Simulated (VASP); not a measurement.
# TiTe (Fm-3m) in VASP: notebook, part 2 of 2

VASP 6.6.1.

**5. Relaxation of cell and atoms, revPBE**

Input file INCAR:

```
SYSTEM = TiTe
  ALGO = Normal
  EDIFF = 1E-6
  EDIFFG = -0.01
  ENCUT = 600
  GGA = RE
  IBRION = 2
  ISIF = 3
  ISMEAR = -1
  LASPH = .TRUE.
  LCHARG = .FALSE.
  LREAL = .FALSE.
  LWAVE = .FALSE.
  NELM = 100
  NSW = 60
  PREC = Accurate
  SIGMA = 0.05
```

Input file KPOINTS:

```
k-points
0
G
  8 8 8
  0 0 0
```

Input file POSCAR:

```
TiTe
1.0
    0.0000000000      3.0500668100      3.0500668100
    3.0500668100      0.0000000000      3.0500668100
    3.0500668100      3.0500668100      0.0000000000
Ti Te
1 1
Direct
    0.5000000000      0.5000000000      0.5000000000
    0.0000000000      0.0000000000      0.0000000000
```

Potentials or basis: VASP PAW PBE potentials, release 64 (Ti_sv, Te).

Run with:

```sh
> cat potpaw_PBE.64/Ti_sv/POTCAR potpaw_PBE.64/Te/POTCAR > POTCAR
> mpirun -np 1 vasp_std > vasp.out
```

OUTCAR:

```text
SYSTEM = TiTe
   EDIFF = 1E-6
   EDIFFG = -0.01
   ENCUT = 600
   GGA = RE
   IBRION = 2
   ISIF = 3
   ISMEAR = -1
   LASPH = .TRUE.
   LREAL = .FALSE.
   NELM = 100
   NSW = 60
   PREC = Accurate

 ion  position               nearest neighbor table
   1  0.500  0.500  0.500-   2 3.05   2 3.05   2 3.05   2 3.05   2 3.05   2 3.05
   2  0.000  0.000  0.000-   1 3.05   1 3.05   1 3.05   1 3.05   1 3.05   1 3.05

  LATTYP: Found a face centered cubic cell.
 ALAT       =     6.1001336200

  Lattice vectors:

 A1 = (   0.0000000000,   3.0500668100,   3.0500668100)
 A2 = (   3.0500668100,   0.0000000000,   3.0500668100)
 A3 = (   3.0500668100,   3.0500668100,   0.0000000000)

Analysis of symmetry for initial positions (statically):
=====================================================================
 Subroutine PRICEL returns:
 Original cell was already a primitive cell.

 Routine SETGRP: Setting up the symmetry group for a
 face centered cubic supercell.

 Subroutine GETGRP returns: Found 48 space group operations
 (whereof 48 operations were pure point group operations)
 out of a pool of 48 trial point group operations.

The static configuration has the point symmetry O_h .

Analysis of symmetry for dynamics (positions and initial velocities):
=====================================================================
 Subroutine PRICEL returns:
 Original cell was already a primitive cell.

 Routine SETGRP: Setting up the symmetry group for a
 face centered cubic supercell.

 Subroutine GETGRP returns: Found 48 space group operations
 (whereof 48 operations were pure point group operations)
 out of a pool of 48 trial point group operations.

The dynamic configuration has the point symmetry O_h .

 Subroutine INISYM returns: Found 48 space group operations
 (whereof 48 operations are pure point group operations),
 and found     1 'primitive' translations

----------------------------------------------------------------------------------------

                                     Primitive cell

  volume of cell :      56.7490

  direct lattice vectors                    reciprocal lattice vectors
     0.000000000  3.050066810  3.050066810    -0.163930835  0.163930835  0.163930835
[... 115 lines left out ...]
   LEPSILON=     F    determine dielectric tensor
   LRPA    =     F    only Hartree local field effects (RPA)
 conjugate gradient relaxation of ions
 non-spin polarized calculation
  energy-cutoff  :      600.00
  volume of cell :       56.75
 maximum number of plane-waves:      1924
 NGX is ok and might be reduce to    36
   NGX = 17   NGY = 17   NGZ = 17

--------------------------------------- Ionic step        1  -------------------------------------------

 number of electron      18.0000002 magnetization

 Free energy of the ion-electron system (eV)
  ---------------------------------------------------
  ext. energy  EPLUGINS =         0.00000000
  ---------------------------------------------------
  free energy    TOTEN  =       -10.59113070 eV

  energy without entropy =      -10.54973543  energy(sigma->0) =      -10.57043307

 E-fermi :   6.7937     XC(G=0):  -9.4825

 val. band max:        6.7779874399   @ k =  -0.2500   0.1250   0.0000
 cond. band min:       6.7943834568   @ k =   0.1250   0.1250   0.0000
 fundamental gap:      0.0163960169
 Fermi energy:         6.7936666300

 k-point     1 :       0.0000    0.0000    0.0000
  band No.  band energies     occupation
      1     -51.2902      2.00000
      2     -27.5082      2.00000
      3     -27.5082      2.00000
      4     -27.5082      2.00000
      5      -5.7872      2.00000
      6       5.2705      2.00000
      7       5.2705      2.00000
      8       5.2705      2.00000
      9       6.3232      1.99984
     10       6.3232      1.99984
     11       6.3232      1.99984
     12       6.4654      1.99719
     13       6.4654      1.99719
[... 469 lines left out ...]
  FREE ENERGIE OF THE ION-ELECTRON SYSTEM (eV)
  ---------------------------------------------------
  free  energy   TOTEN  =       -10.9751404702 eV

  energy  without entropy=      -10.9462242692  energy(sigma->0) =      -10.96068237

[... ionic steps 4 to 12 ...]

--------------------------------------- Ionic step       13  -------------------------------------------

 number of electron      17.9999999 magnetization

------------------------ aborting loop because EDIFF is reached ----------------------------------------
[... 67 lines left out ...]
--------------------------------------- Ionic step       15  -------------------------------------------

 number of electron      17.9999999 magnetization

 Free energy of the ion-electron system (eV)
  ---------------------------------------------------
  ext. energy  EPLUGINS =         0.00000000
  ---------------------------------------------------
  free energy    TOTEN  =       -10.97514451 eV

  energy without entropy =      -10.94620645  energy(sigma->0) =      -10.96067548

 E-fermi :   9.1376     XC(G=0): -10.4309

 val. band max:        9.1372945528   @ k =  -0.2500   0.2500   0.0000
 cond. band min:       9.1591334862   @ k =   0.5000   0.5000   0.0000
 fundamental gap:      0.0218389334
 Fermi energy:         9.1376363835

 k-point     1 :       0.0000    0.0000    0.0000
  band No.  band energies     occupation
      1     -48.7303      2.00000
      2     -24.9710      2.00000
      3     -24.9710      2.00000
      4     -24.9710      2.00000
      5      -4.5184      2.00000
      6       7.7467      2.00000
      7       7.7467      2.00000
      8       7.7467      2.00000
      9       8.3974      2.00000
     10       8.3974      2.00000
     11       8.3974      2.00000
     12       8.6654      1.99984
     13       8.6654      1.99984
[... 397 lines left out ...]
  FREE ENERGIE OF THE ION-ELECTRON SYSTEM (eV)
  ---------------------------------------------------
  free  energy   TOTEN  =       -10.9751445146 eV

  energy  without entropy=      -10.9462064507  energy(sigma->0) =      -10.96067548

 reached required accuracy - stopping structural energy minimisation
```

Run time: 2.1 min. Hardware: 1 thread of Intel Xeon Platinum 8488C (Sapphire Rapids), shared host; peak memory 0.22 GiB.

Results:

```
Free energy                            : -10.9751 eV
Relaxed volume                         : 23.03 Å³/atom
Relaxed cell                           : a = 4.024 Å, b = 4.024 Å, c = 4.024 Å, α = 60.00°, β = 60.00°, γ = 60.00°
Space group after relaxing (to 0.05 Å) : Fm-3m (No. 225)
Energy gained by relaxing              : 192.0 meV/atom
Ionic steps                            : 15
Pressure after relaxing                : 0.0 GPa
```

The path:
| step | energy change (eV) | largest force (eV/Å) | pressure (GPa) | volume (Å³) |
| --- | --- | --- | --- | --- |
| 1 | 0.0000 | 0.0000 | -9.45 | 56.75 |
| 2 | -0.3627 | 0.0000 | 3.57 | 44.08 |
| 3 | -0.3840 | 0.0000 | 0.08 | 46.04 |
| 4 | -0.3839 | 0.0000 | -0.26 | 46.24 |
| 5 | -0.3839 | 0.0000 | -0.27 | 46.24 |
| 6 | -0.3839 | 0.0000 | -0.25 | 46.22 |
| 7 | -0.3839 | 0.0000 | -0.25 | 46.22 |
| 8 | -0.3839 | 0.0000 | -0.23 | 46.22 |
| 9 | -0.3839 | 0.0000 | -0.23 | 46.22 |
| 10 | -0.3839 | 0.0000 | -0.22 | 46.22 |
| 11 | -0.3839 | 0.0000 | -0.24 | 46.21 |
| 12 | -0.3839 | 0.0000 | -0.22 | 46.20 |
| 13 | -0.3840 | 0.0000 | -0.20 | 46.18 |
| 14 | -0.3840 | 0.0000 | -0.12 | 46.14 |
| 15 | -0.3840 | 0.0000 | 0.00 | 46.07 |

Final structure:
```xyz
2
Lattice="0.0000 2.8453 2.8453 2.8453 0.0000 2.8453 2.8453 2.8453 0.0000" Properties=species:S:1:pos:R:3 pbc="T T T"
Ti    2.8453    2.8453    2.8453
Te    2.8453    2.8453    0.0000
```

Levels at points of the mesh, in eV from the Fermi level:
```tsv
k point	band 5	band 6	band 7	band 8	band 9	band 10	band 11	band 12	band 13
(0.00, 0.00, 0.00)	-13.66	-1.39	-1.39	-1.39	-0.74	-0.74	-0.74	-0.47	-0.47
(0.50, 0.00, 0.00)	-12.21	-6.78	-3.76	-3.76	0.34	0.34	0.59	2.26	3.32
(0.50, 0.50, 0.00)	-12.13	-5.87	-3.31	-3.31	-1.95	0.02	0.69	0.69	0.79
```

Caveat: the volume moved by over 15 % at a fixed basis, so the end points are rough; the bands computed are all filled at some k points, so no gap is given; the PAW data sets were made with another functional, which shifts forces and pressure a little; spin-orbit coupling is left out, which moves the levels of the heavy elements.

**6. The runs side by side**

```tsv
task	level	cell	cutoff (eV)	pressure (GPa)	relaxed volume (Å³/atom)
relaxation of cell and atoms	RPBE	relaxed from a = 4.313 Å, angles 60.0°, 2 atoms	600	0.0	23.22
relaxation of cell and atoms	revPBE	relaxed from a = 4.313 Å, angles 60.0°, 2 atoms	600	0.0	23.03
single point	revPBE	a = 4.024 Å, angles 60.0°, 2 atoms	520	0.0	-
```

Alike in all rows: potentials or basis VASP PAW PBE potentials, release 64 (Ti_sv, Te); no spin polarisation; k mesh 8 × 8 × 8; smearing fermi-dirac 0.05 eV.

Caveats: the PAW data sets were made with another functional, which shifts forces and pressure a little; spin-orbit coupling is left out, which moves the levels of the heavy elements; the volume moved by over 15 % at a fixed basis, so the end points are rough (some runs); the bands computed are all filled at some k points, so no gap is given (some runs).

Total energies depend on the potentials used, so only differences within one code and one set of settings carry meaning.
